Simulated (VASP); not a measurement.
# Bi2Se3 (R-3m) in VASP: a series of runs

Runs on Bi2Se3. Level: PBE. Tasks: single point, relaxation of shape and atoms at fixed volume.

Program: VASP 6.6.1. These are calculated values, not measurements. Logs are shortened: lines on timing, memory, paths and dates and some standing lists are left out, and cuts for length are marked.

## 1. The cell of the first run

Symmetry: R-3m, No. 166, trigonal system. Conventional cell: a = 4.146 Å, b = 4.146 Å, c = 28.598 Å, α = 90.00°, β = 90.00°, γ = 120.00°. Bi (site symmetry 3m) has 6 Se at 2.86 to 3.07 Å within 3.8 Å. Se (site symmetry -3m) has 6 Bi at 3.07 Å and 12 Se at 4.15 to 4.24 Å within 4.3 Å. Se (site symmetry 3m) has 3 Bi at 2.86 Å and 3 Se at 3.49 Å within 3.8 Å.

## 2. Single point, PBE

Input file INCAR:

```
PREC = Accurate ; ENCUT = 520
EDIFF = 1E-7 ; ISMEAR = 0
SIGMA = 0.05 ; LREAL = F
LASPH = T ; NELM = 100
ALGO = Normal ; ISIF = 2
LWAVE = F ; LCHARG = T
GGA = PE ; LELF = T
LVHAR = T ; NBANDS = 32
```

Input file KPOINTS:

```
regular mesh
0
Gamma
  8 8 8
```

Input file POSCAR:

```
Bi2Se3
1.0
    2.0728848883      1.1967806482      9.5325831758
   -2.0728848883      1.1967806482      9.5325831758
    0.0000000000     -2.3935612965      9.5325831758
Bi Se
2 3
Direct
    0.4006851794      0.4006851794      0.4006851794
    0.5993148206      0.5993148206      0.5993148206
    0.0000000000      0.0000000000      0.0000000000
    0.2109664759      0.2109664759      0.2109664759
    0.7890335241      0.7890335241      0.7890335241
```

Potentials or basis: VASP PAW PBE potentials, release 64 (Bi_d, Se).

Launch:

```
$ cat potpaw_PBE.64/Bi_d/POTCAR potpaw_PBE.64/Se/POTCAR > POTCAR
$ mpirun -np 1 vasp_std > vasp.out
```

OUTCAR:

```text
PREC = Accurate
   ENCUT = 520
   EDIFF = 1E-7
   ISMEAR = 0
   LREAL = F
   LASPH = T
   NELM = 100
   ISIF = 2
   GGA = PE

 ion  position               nearest neighbor table
   1  0.401  0.401  0.401-   5 2.86   5 2.86   5 2.86   3 3.07   3 3.07   3 3.07
   2  0.599  0.599  0.599-   4 2.86   4 2.86   4 2.86   3 3.07   3 3.07   3 3.07
   3  0.000  0.000  0.000-   2 3.07   1 3.07   2 3.07   2 3.07   1 3.07   1 3.07
   4  0.211  0.211  0.211-   2 2.86   2 2.86   2 2.86
   5  0.789  0.789  0.789-   1 2.86   1 2.86   1 2.86

  LATTYP: Found a trigonal (rhomboedric) cell.
 ALAT       =     9.8284931543
 COS(alpha) =     0.9110376006

  Lattice vectors:

 A1 = (   2.0728848883,   1.1967806482,   9.5325831758)
 A2 = (  -2.0728848883,   1.1967806482,   9.5325831758)
 A3 = (   0.0000000000,  -2.3935612965,   9.5325831758)

Analysis of symmetry for initial positions (statically):
=====================================================================
 Subroutine PRICEL returns:
 Original cell was already a primitive cell.

 Routine SETGRP: Setting up the symmetry group for a
 trigonal (rhombohedral) supercell.

 Subroutine GETGRP returns: Found 12 space group operations
 (whereof 12 operations were pure point group operations)
 out of a pool of 12 trial point group operations.

The static configuration has the point symmetry D_3d.

Analysis of symmetry for dynamics (positions and initial velocities):
=====================================================================
 Subroutine PRICEL returns:
 Original cell was already a primitive cell.

 Routine SETGRP: Setting up the symmetry group for a
 trigonal (rhombohedral) supercell.

 Subroutine GETGRP returns: Found 12 space group operations
 (whereof 12 operations were pure point group operations)
 out of a pool of 12 trial point group operations.

The dynamic configuration has the point symmetry D_3d.

 Subroutine INISYM returns: Found 12 space group operations
 (whereof 12 operations are pure point group operations),
 and found     1 'primitive' translations

----------------------------------------------------------------------------------------

                                     Primitive cell

  volume of cell :     141.8899

  direct lattice vectors                    reciprocal lattice vectors
     2.072884888  1.196780648  9.532583176     0.241209728  0.139262501  0.034967787
    -2.072884888  1.196780648  9.532583176    -0.241209728  0.139262501  0.034967787
[... 94 lines left out ...]
   NSW    =      0    number of steps for IOM
   IBRION =     -1    ionic relax: 0-MD 1-quasi-New 2-CG
   NFREE  =      0    steps in history (QN), initial steepest desc. (CG)
   ISIF   =      2    stress and relaxation
   ISYM   =      2    0-nonsym 1-usesym 2-fastsym
   POTIM  = 0.5000    time-step for ionic-motion
   TEBEG  =    0.0;   TEEND  =   0.0 temperature during run
   PSTRESS=    0.0 pullay stress
   NELECT =      48.0000    total number of electrons
   NUPDOWN=      -1.0000    fix difference up-down
   EMIN   =  10.00;   EMAX   =-10.00  energy-range for DOS
   EFERMI =   0.00;   METHOD = LEGACY
   ISMEAR =     0;   SIGMA  =   0.05  broadening in eV -4-tet -1-fermi 0-gaus
   EFERMI_NEDOS =   21; number of points for ismear=-14 and -15
   IALGO  =     38    algorithm
   IMIX   =      4    mixing-type and parameters
     AMIX     =   0.40;   BMIX     =  1.00
     AMIX_MAG =   1.60;   BMIX_MAG =  1.00
  volume/ion in A,a.u.               =      28.38       191.50
  Fermi-wavevector in a.u.,A,eV,Ry     =   1.140700  2.155610 17.703848  1.301196
  Thomas-Fermi vector in A             =   2.277401
   LORBIT       =      0    0 simple, 1 ext, 2 COOP (PROOUT), +10 PAW based schemes
   GGA     = PE    functional components
   LHFCALC =     F    Hartree Fock is set to
   AEXX    =    0.0000 exact exchange contribution
   IVDW    =     0    specifies the selected vdW correction
   LEPSILON=     F    determine dielectric tensor
   LRPA    =     F    only Hartree local field effects (RPA)
 non-spin polarized calculation
 Gauss-broadening in eV      SIGMA  =   0.05
  energy-cutoff  :      520.00
  volume of cell :      141.89
 maximum number of plane-waves:      3848
 NGX is ok and might be reduce to    80

 number of electron      47.9999998 magnetization

 Free energy of the ion-electron system (eV)
  ---------------------------------------------------
  ext. energy  EPLUGINS =         0.00000000
  ---------------------------------------------------
  free energy    TOTEN  =       -20.15944346 eV

  energy without entropy =      -20.15943996  energy(sigma->0) =      -20.15944171

 E-fermi :   5.0916     XC(G=0):  -9.5046

 val. band max:        4.9987811460   @ k =   0.0000   0.0000   0.0000
 cond. band min:       5.1844578010   @ k =   0.0000   0.0000   0.0000
 fundamental gap:      0.1856766550
 Fermi energy:         5.0916194690

 k-point     1 :       0.0000    0.0000    0.0000
  band No.  band energies     occupation
      1     -18.1594      2.00000
      2     -18.1594      2.00000
      3     -18.1577      2.00000
      4     -18.1577      2.00000
      5     -18.1519      2.00000
      6     -18.1493      2.00000
[... 829 lines left out ...]
     31       9.6095      0.00000
     32      11.2882      0.00000

 [... further k-points ...]

------------------------ aborting loop because EDIFF is reached ----------------------------------------

  FORCE on cell =-STRESS in cart. coord.  units (eV):
  Direction    XX          YY          ZZ          XY          YZ          ZX
  --------------------------------------------------------------------------------------
  -------------------------------------------------------------------------------------
  Total        1.9436189      1.9436189      1.9181024      0.0000000     -0.0000000      0.0000000
  in kB       21.9467442     21.9467442     21.6586196      0.0000000     -0.0000000      0.0000000
  external PRESSURE =      21.8507027 kB  Pullay stress =       0.0000000 kB

 VOLUME and BASIS-vectors are now :
 -----------------------------------------------------------------------------
  energy-cutoff  :      520.00
  volume of cell :      141.89
      direct lattice vectors                 reciprocal lattice vectors
     2.072884888  1.196780648  9.532583176     0.241209728  0.139262501  0.034967787
    -2.072884888  1.196780648  9.532583176    -0.241209728  0.139262501  0.034967787
     0.000000000 -2.393561297  9.532583176     0.000000000 -0.278525003  0.034967787

 POSITION                                       TOTAL-FORCE (eV/Angst)
 -----------------------------------------------------------------------------------
      0.00000     -0.00000     11.45869         0.000000      0.000000     -0.009203
      0.00000     -0.00000     17.13906         0.000000     -0.000000      0.009203
      0.00000      0.00000      0.00000         0.000000      0.000000      0.000000
      0.00000     -0.00000      6.03317         0.000000      0.000000     -0.011946
      0.00000     -0.00000     22.56458         0.000000     -0.000000      0.011946
 -----------------------------------------------------------------------------------
    total drift:                               -0.000000     -0.000000     -0.000000

  FREE ENERGIE OF THE ION-ELECTRON SYSTEM (eV)
  ---------------------------------------------------
  free  energy   TOTEN  =       -20.1594434628 eV

  energy  without entropy=      -20.1594399562  energy(sigma->0) =      -20.15944171
```

Wall time 24 min (1 thread of AMD EPYC 7R43 (Zen 3), shared host); peak memory 1 GiB.

What came out:

- Free energy: -20.1594 eV
- Pressure: 2.2 GPa
- Largest force: 0.012 eV/Å
- Band gap on the k mesh: 0.19 eV

Forces in eV/Å, atoms in the order of the input:
```
Bi   0.000  0.000 -0.009
Bi   0.000  0.000  0.009
Se   0.000  0.000  0.000
Se   0.000  0.000 -0.012
Se   0.000  0.000  0.012
```

Caveat: spin-orbit coupling is left out, which moves the levels of the heavy elements. A k mesh can miss the band edges.

## 3. Relaxation of shape and atoms at fixed volume, PBE

Input file INCAR:

```
PREC = Accurate ; ENCUT = 600
EDIFF = 1E-6 ; ISMEAR = 0
SIGMA = 0.05 ; LREAL = False
LASPH = True ; NELM = 100
ALGO = Normal ; ISIF = 4
LWAVE = False ; LCHARG = False
GGA = PE ; IBRION = 2
NSW = 60 ; EDIFFG = -0.01
```

KPOINTS is that of step 2.

Input file POSCAR:

```
Bi2Se3
1.0
    2.0715000000      1.1959810826      9.5453333333
   -2.0715000000      1.1959810826      9.5453333333
    0.0000000000     -2.3919621653      9.5453333333
Bi Se
2 3
Direct
    0.4008000000      0.4008000000      0.4008000000
    0.5992000000      0.5992000000      0.5992000000
    0.0000000000      0.0000000000      0.0000000000
    0.2117000000      0.2117000000      0.2117000000
    0.7883000000      0.7883000000      0.7883000000
```

Potentials or basis: VASP PAW PBE potentials, release 64 (Bi_d, Se).

Launch:

```
$ cat potpaw_PBE.64/Bi_d/POTCAR potpaw_PBE.64/Se/POTCAR > POTCAR
$ mpirun -np 1 vasp_std > vasp.out
```

Wall time 85 min (1 thread of AMD EPYC 7R43 (Zen 3), shared host); peak memory 1.1 GiB.

Results (log left out):

| Item | Value |
| --- | --- |
| Free energy | -20.1595 eV |
| Energy gained by relaxing | 0.9 meV/atom |
| Ionic steps | 6 |
| Pressure after relaxing | 2.1 GPa |
| Largest force after relaxing | 0.007 eV/Å |
| Band gap on the k mesh | 0.18 eV |

Forces on the atoms (eV/Å):
```
Bi   0.000  0.000 -0.007
Bi   0.000  0.000  0.007
Se   0.000  0.000  0.000
Se   0.000  0.000  0.005
Se   0.000  0.000 -0.005
```

The path:
| step | energy change (eV) | largest force (eV/Å) | pressure (GPa) | volume (Å³) |
| --- | --- | --- | --- | --- |
| 1 | 0.0000 | 0.1713 | 2.59 | 141.89 |
| 2 | -0.0036 | 0.0663 | 2.40 | 141.89 |
| 3 | -0.0039 | 0.0235 | 2.32 | 141.89 |
| 4 | -0.0040 | 0.0200 | 2.30 | 141.89 |
| 5 | -0.0043 | 0.0123 | 2.25 | 141.89 |
| 6 | -0.0044 | 0.0068 | 2.15 | 141.89 |

Final structure:
```xyz
5
Lattice="2.0731 1.1969 9.5307 -2.0731 1.1969 9.5307 0.0000 -2.3938 9.5307" Properties=species:S:1:pos:R:3 pbc="T T T"
Bi    0.0000    0.0000   11.4586
Bi    0.0000    0.0000   17.1334
Se    0.0000    0.0000   28.5921
Se    0.0000    0.0000    6.0276
Se    0.0000    0.0000   22.5645
```

Levels at points of the mesh, in eV from the valence-band top:
```csv
k point,band 22,band 23,band 24,band 25,band 26,band 27
"(0.00, 0.00, 0.00)",-1.23,-1.23,0.00,0.18,1.34,1.34
"(0.50, 0.00, 0.00)",-2.24,-1.25,-0.56,0.79,1.82,2.95
"(0.50, 0.50, 0.00)",-1.91,-1.71,-1.02,1.29,1.91,2.52
"(0.50, 0.50, 0.50)",-1.44,-1.44,-0.52,0.67,1.66,1.66
```

Caveat: spin-orbit coupling is left out, which moves the levels of the heavy elements. A k mesh can miss the band edges.
